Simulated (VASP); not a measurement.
# TiTe2 in VASP: notebook

The runs below take TiTe2 through single point, with PBE+D3(BJ).

Program: VASP 6.6.1. These are calculated values, not measurements. Logs are shortened: lines on timing, memory, paths and dates and some standing lists are left out, and cuts for length are marked.

## Step 1: The cell of the first run

The cell holds a slab with vacuum, 6 atoms: a = 3.679 Å, b = 3.679 Å, c = 24.550 Å, α = 90.00°, β = 90.00°, γ = 120.00°.

## Step 2: Single point, PBE+D3(BJ) (layers slid over each other)

Input file INCAR:

```
ALGO = Normal
DIPOL = 0.5 0.5 0.403
EDIFF = 1E-6
ENCUT = 520
GGA = PE
IDIPOL = 3
ISIF = 2
ISMEAR = 0
IVDW = 12
LASPH = True
LCHARG = True
LDIPOL = True
LELF = True
LREAL = False
LVACPOTAV = True
LVHAR = True
LWAVE = False
NBANDS = 33
NELM = 100
PREC = Accurate
SIGMA = 0.1
```

Input file KPOINTS:

```
k-points
0
Gamma
  9 9 1
```

Input file POSCAR:

```
TiTe2
1.0
    3.6786896756      0.0000000000      0.0000000000
   -1.8393448378      3.1858387117      0.0000000000
    0.0000000000      0.0000000000     24.5502267604
Te Ti
4 2
Direct
    0.3333333333      0.6666666667      0.1832976959
    0.6666666667      0.3333333333      0.3268855094
    0.6666666667      0.6666666667      0.4788189329
    1.0000000000      0.3333333333      0.6224067464
    0.0000000000      0.0000000000      0.2550916027
    0.3333333333      0.0000000000      0.5506128396
```

Potentials or basis: VASP PAW PBE potentials, release 64 (Te, Ti_sv).

Launch:

```
cat potpaw_PBE.64/Te/POTCAR potpaw_PBE.64/Ti_sv/POTCAR > POTCAR
mpirun -np 1 vasp_std > vasp.out
```

OUTCAR:

```text
EDIFF = 1E-6
   ENCUT = 520
   GGA = PE
   ISIF = 2
   ISMEAR = 0
   IVDW = 12
   LASPH = True
   LREAL = False
   NELM = 100
   PREC = Accurate
 IVDW          = 12

 ion  position               nearest neighbor table
   1  0.333  0.667  0.183-   5 2.76   5 2.76   5 2.76
   2  0.667  0.333  0.327-   5 2.76   5 2.76   5 2.76
   3  0.667  0.667  0.479-   6 2.76   6 2.76   6 2.76
   4  0.000  0.333  0.622-   6 2.76   6 2.76   6 2.76
   5  0.000  0.000  0.255-   2 2.76   2 2.76   2 2.76   1 2.76   1 2.76   1 2.76
   6  0.333  0.000  0.551-   3 2.76   3 2.76   3 2.76   4 2.76   4 2.76   4 2.76

  LATTYP: Found a hexagonal cell.
 ALAT       =     3.6786896756
 C/A-ratio  =     6.6736335286

  Lattice vectors:

 A1 = (   3.6786896756,   0.0000000000,   0.0000000000)
 A2 = (  -1.8393448378,   3.1858387117,   0.0000000000)
 A3 = (   0.0000000000,   0.0000000000,  24.5502267604)

Analysis of symmetry for initial positions (statically):
=====================================================================
 Subroutine PRICEL returns:
 Original cell was already a primitive cell.

 Routine SETGRP: Setting up the symmetry group for a
 hexagonal supercell.

 Subroutine GETGRP returns: Found  2 space group operations
 (whereof  1 operations were pure point group operations)
 out of a pool of 24 trial point group operations.

The static configuration has the point symmetry C_1 .
 The point group associated with its full space group is S_2 .

Analysis of symmetry for dynamics (positions and initial velocities):
=====================================================================
 Subroutine PRICEL returns:
 Original cell was already a primitive cell.

 Routine SETGRP: Setting up the symmetry group for a
 hexagonal supercell.

 Subroutine GETGRP returns: Found  2 space group operations
 (whereof  1 operations were pure point group operations)
 out of a pool of 24 trial point group operations.

The dynamic configuration has the point symmetry C_1 .
 The point group associated with its full space group is S_2 .

 Subroutine INISYM returns: Found  2 space group operations
 (whereof  1 operations are pure point group operations),
 and found     1 'primitive' translations

----------------------------------------------------------------------------------------

                                     Primitive cell

  volume of cell :     287.7216

  direct lattice vectors                    reciprocal lattice vectors
     3.678689676  0.000000000  0.000000000     0.271835922  0.156944543  0.000000000
    -1.839344838  3.185838712  0.000000000     0.000000000  0.313889086  0.000000000
     0.000000000  0.000000000 24.550226760     0.000000000  0.000000000  0.040732821

  length of vectors
     3.678689676  3.678689676 24.550226760     0.313889086  0.313889086  0.040732821

  position of ions in fractional coordinates (direct lattice)
     0.333333333  0.666666667  0.183297696
     0.666666667  0.333333333  0.326885509
     0.666666667  0.666666667  0.478818933
     0.000000000  0.333333333  0.622406746
     0.000000000  0.000000000  0.255091603
     0.333333333  0.000000000  0.550612840

  ion indices of the primitive-cell ions
   primitive index   ion index
                 1           1
                 2           2
                 3           3
                 4           4
                 5           5
                 6           6

----------------------------------------------------------------------------------------

 KPOINTS: k-points

Automatic generation of k-mesh.
 Grid dimensions read from file:
 generate k-points for:    9    9    1

 Generating k-lattice:

  Cartesian coordinates                     Fractional coordinates (reciprocal lattice)
     0.030203991  0.017438283  0.000000000     0.111111111  0.000000000  0.000000000
     0.000000000  0.034876565  0.000000000     0.000000000  0.111111111  0.000000000
     0.000000000  0.000000000  0.040732821     0.000000000  0.000000000  1.000000000

  Length of vectors
     0.034876565  0.034876565  0.040732821

  Shift w.r.t. Gamma in fractional coordinates (k-lattice)
     0.000000000  0.000000000  0.000000000

 Subroutine IBZKPT returns following result:
 ===========================================

 Found     41 irreducible k-points:

 Following reciprocal coordinates:
            Coordinates               Weight
  0.000000  0.000000  0.000000      1.000000
  0.111111  0.000000  0.000000      2.000000
  0.000000  0.111111  0.000000      2.000000
 -0.111111  0.111111  0.000000      2.000000
  0.222222  0.000000  0.000000      2.000000
  0.000000  0.222222  0.000000      2.000000
[... 16 lines left out ...]
  0.333333  0.111111  0.000000      2.000000
 -0.111111  0.444444  0.000000      2.000000
 [... further k-points ...]
   k-points           NKPTS =     41   k-points in BZ     NKDIM =     41   number of bands    NBANDS=     33
   number of dos      NEDOS =    301   number of ions     NIONS =      6
   total plane-waves  NPLWV = 150528
   dimension x,y,z NGX =    28 NGY =   28 NGZ =  192
   dimension x,y,z NGXF=    56 NGYF=   56 NGZF=  384
   ions per type =               4   2
   NGX,Y,Z   is equivalent  to a cutoff of  12.65, 12.65, 13.00 a.u.
   NGXF,Y,Z  is equivalent  to a cutoff of  25.31, 25.31, 26.00 a.u.
 SYSTEM =  unknown system
   PREC   = accura    normal or accurate (medium, high low for compatibility)
   ISTART =      0    job   : 0-new  1-cont  2-samecut
   ICHARG =      2    charge: 1-file 2-atom 10-const
   ISPIN  =      1    spin polarized calculation?
   LNONCOLLINEAR =      F non collinear calculations
   LSORBIT =      F    spin-orbit coupling
   LASPH  =      T    aspherical Exc in radial PAW
   ENCUT  =  520.0 eV  38.22 Ry    6.18 a.u.   6.84  6.84 45.65*2*pi/ulx,y,z
   NELM   =    100;   NELMIN=  2; NELMDL= -5     # of ELM steps
   EDIFF  = 0.1E-05   stopping-criterion for ELM
   LREAL  =      F    real-space projection
   EDIFFG = 0.1E-04   stopping-criterion for IOM
   NSW    =      0    number of steps for IOM
   IBRION =     -1    ionic relax: 0-MD 1-quasi-New 2-CG
   NFREE  =      0    steps in history (QN), initial steepest desc. (CG)
   ISIF   =      2    stress and relaxation
   ISYM   =      2    0-nonsym 1-usesym 2-fastsym
   POTIM  = 0.5000    time-step for ionic-motion
   TEBEG  =    0.0;   TEEND  =   0.0 temperature during run
   PSTRESS=    0.0 pullay stress
   NELECT =      48.0000    total number of electrons
   NUPDOWN=      -1.0000    fix difference up-down
   EMIN   =  10.00;   EMAX   =-10.00  energy-range for DOS
   EFERMI =   0.00;   METHOD = LEGACY
   ISMEAR =     0;   SIGMA  =   0.10  broadening in eV -4-tet -1-fermi 0-gaus
   EFERMI_NEDOS =   21; number of points for ismear=-14 and -15
   IALGO  =     38    algorithm
   IMIX   =      4    mixing-type and parameters
     AMIX     =   0.40;   BMIX     =  1.00
     AMIX_MAG =   1.60;   BMIX_MAG =  1.00
  volume/ion in A,a.u.               =      47.95       323.61
  Fermi-wavevector in a.u.,A,eV,Ry     =   0.901221  1.703060 11.050632  0.812199
  Thomas-Fermi vector in A             =   2.024275
   LORBIT       =      0    0 simple, 1 ext, 2 COOP (PROOUT), +10 PAW based schemes
   GGA     = PE    functional components
   LHFCALC =     F    Hartree Fock is set to
   AEXX    =    0.0000 exact exchange contribution
   IVDW    =    12    specifies the selected vdW correction
   LEPSILON=     F    determine dielectric tensor
   LRPA    =     F    only Hartree local field effects (RPA)
 non-spin polarized calculation
 Gauss-broadening in eV      SIGMA  =   0.10
  energy-cutoff  :      520.00
  volume of cell :      287.72
 maximum number of plane-waves:      7779
   NGX = 13   NGY = 13   NGZ = 91

 dipolmoment           0.000000      0.000000      0.000004 electrons x Angstroem

 number of electron      48.0000004 magnetization

 dipolmoment           0.000000      0.000000     -0.000007 electrons x Angstroem

 Free energy of the ion-electron system (eV)
  ---------------------------------------------------
  ext. energy  EPLUGINS =         0.00000000
  ---------------------------------------------------
  free energy    TOTEN  =       -32.35088288 eV

  energy without entropy =      -32.34140376  energy(sigma->0) =      -32.34614332

 E-fermi :   1.6074     XC(G=0):  -5.9793

 val. band max:        1.5805441137   @ k =   0.3333   0.0000   0.0000
 cond. band min:       1.6548361829   @ k =  -0.3333   0.3333   0.0000
 fundamental gap:      0.0742920693
 Fermi energy:         1.6073685059

 k-point     1 :       0.0000    0.0000    0.0000
  band No.  band energies     occupation
      1     -55.7331      2.00000
      2     -55.7331      2.00000
      3     -31.9867      2.00000
      4     -31.9867      2.00000
      5     -31.9838      2.00000
      6     -31.9837      2.00000
[... 25 lines left out ...]
     32       5.1585      0.00000
     33       5.2176      0.00000

 k-point     2 :       0.1111    0.0000    0.0000
  band No.  band energies     occupation
      1     -55.7326      2.00000
      2     -55.7326      2.00000
      3     -31.9929      2.00000
      4     -31.9928      2.00000
      5     -31.9855      2.00000
      6     -31.9855      2.00000
[... 25 lines left out ...]
     32       4.5278      0.00000
     33       4.9832      0.00000

 k-point     3 :       0.0000    0.1111    0.0000
  band No.  band energies     occupation
      1     -55.7326      2.00000
      2     -55.7326      2.00000
      3     -31.9923      2.00000
      4     -31.9922      2.00000
      5     -31.9861      2.00000
      6     -31.9861      2.00000
[... 25 lines left out ...]
     32       4.5008      0.00000
     33       4.9869      0.00000

 k-point     4 :      -0.1111    0.1111    0.0000
  band No.  band energies     occupation
      1     -55.7326      2.00000
      2     -55.7326      2.00000
      3     -31.9904      2.00000
      4     -31.9903      2.00000
      5     -31.9880      2.00000
      6     -31.9879      2.00000
[... 25 lines left out ...]
     32       4.5061      0.00000
     33       4.9829      0.00000

 k-point     5 :       0.2222    0.0000    0.0000
  band No.  band energies     occupation
      1     -55.7314      2.00000
      2     -55.7313      2.00000
      3     -32.0089      2.00000
      4     -32.0088      2.00000
      5     -31.9893      2.00000
      6     -31.9893      2.00000
[... 604 lines left out ...]
 k-point    22 :       0.3333   -0.1111    0.0000
  band No.  band energies     occupation
      1     -55.7304      2.00000
      2     -55.7303      2.00000
      3     -32.0187      2.00000
      4     -32.0186      2.00000
      5     -31.9947      2.00000
      6     -31.9946      2.00000
[... 25 lines left out ...]
     32       4.0267      0.00000
     33       4.4882      0.00000

 k-point    23 :       0.3333    0.1111    0.0000
  band No.  band energies     occupation
      1     -55.7292      2.00000
      2     -55.7292      2.00000
      3     -32.0332      2.00000
      4     -32.0332      2.00000
      5     -31.9987      2.00000
      6     -31.9986      2.00000
[... 25 lines left out ...]
     32       4.1631      0.00000
     33       4.7280      0.00000

 k-point    24 :      -0.1111    0.4444    0.0000
  band No.  band energies     occupation
      1     -55.7292      2.00000
      2     -55.7292      2.00000
      3     -32.0320      2.00000
      4     -32.0319      2.00000
      5     -32.0000      2.00000
      6     -32.0000      2.00000
[... 25 lines left out ...]
     32       4.1857      0.00000
     33       4.6517      0.00000

 [... further k-points ...]

------------------------ aborting loop because EDIFF is reached ----------------------------------------

 Edisp (eV)   -2.46562

 E8    (eV) :    -1.1737

  FORCE on cell =-STRESS in cart. coord.  units (eV):
  Direction    XX          YY          ZZ          XY          YZ          ZX
  --------------------------------------------------------------------------------------
  -------------------------------------------------------------------------------------
  Total      -0.17076    -0.20781    -0.67366    -0.05094     0.16684    -0.12075
  in kB      -0.95087    -1.15721    -3.75127    -0.28364     0.92905    -0.67240
  external pressure =       -1.95 kB  Pullay stress =        0.00 kB

 VOLUME and BASIS-vectors are now :
 -----------------------------------------------------------------------------
  energy-cutoff  :      520.00
  volume of cell :      287.72
      direct lattice vectors                 reciprocal lattice vectors
     3.678689676  0.000000000  0.000000000     0.271835922  0.156944543  0.000000000
    -1.839344838  3.185838712  0.000000000     0.000000000  0.313889086  0.000000000
     0.000000000  0.000000000 24.550226760     0.000000000  0.000000000  0.040732821

 POSITION                                       TOTAL-FORCE (eV/Angst)
 -----------------------------------------------------------------------------------
     -0.00000      2.12389      4.50000        -0.001169     -0.002083     -0.021554
      1.83934      1.06195      8.02511         0.019648     -0.028055      0.035892
      1.22623      2.12389     11.75511        -0.019648      0.028055     -0.035892
     -0.61311      1.06195     15.28023         0.001169      0.002083      0.021554
      0.00000      0.00000      6.26256         0.007754     -0.005256      0.098772
      1.22623      0.00000     13.51767        -0.007754      0.005256     -0.098772
 -----------------------------------------------------------------------------------
    total drift:                               -0.000016      0.000000     -0.000247

  FREE ENERGIE OF THE ION-ELECTRON SYSTEM (eV)
  ---------------------------------------------------
  free  energy   TOTEN  =       -34.8165011491 eV

  energy  without entropy=      -34.8070220224  energy(sigma->0) =      -34.81176159

 vacuum level on the upper side and lower side of the slab         6.460         6.460
```

Wall time 17 min (1 thread of Intel Xeon Platinum 8375C at 2.90GHz (Ice Lake), shared host); peak memory 0.59 GiB.

Results:

```yaml
Free_energy: -34.8165 eV
Largest_force: 0.099 eV/Å
Band_gap_on_the_k_mesh: zero (bands 24 and 25 overlap by 0.73 eV)
Dispersion_energy_per_atom: -0.411 eV
```

Forces on the atoms (eV/Å):
```
Te  -0.001 -0.002 -0.022
Te   0.020 -0.028  0.036
Te  -0.020  0.028 -0.036
Te   0.001  0.002  0.022
Ti   0.008 -0.005  0.099
Ti  -0.008  0.005 -0.099
```

Caveat: the cell differs from its parent crystal (layers slid over each other); spin-orbit coupling is left out, which moves the levels of the heavy elements.

(Continued in part 2 of 2.)

The gap in the log of VASP goes by the Fermi energy; the results here count the filled bands.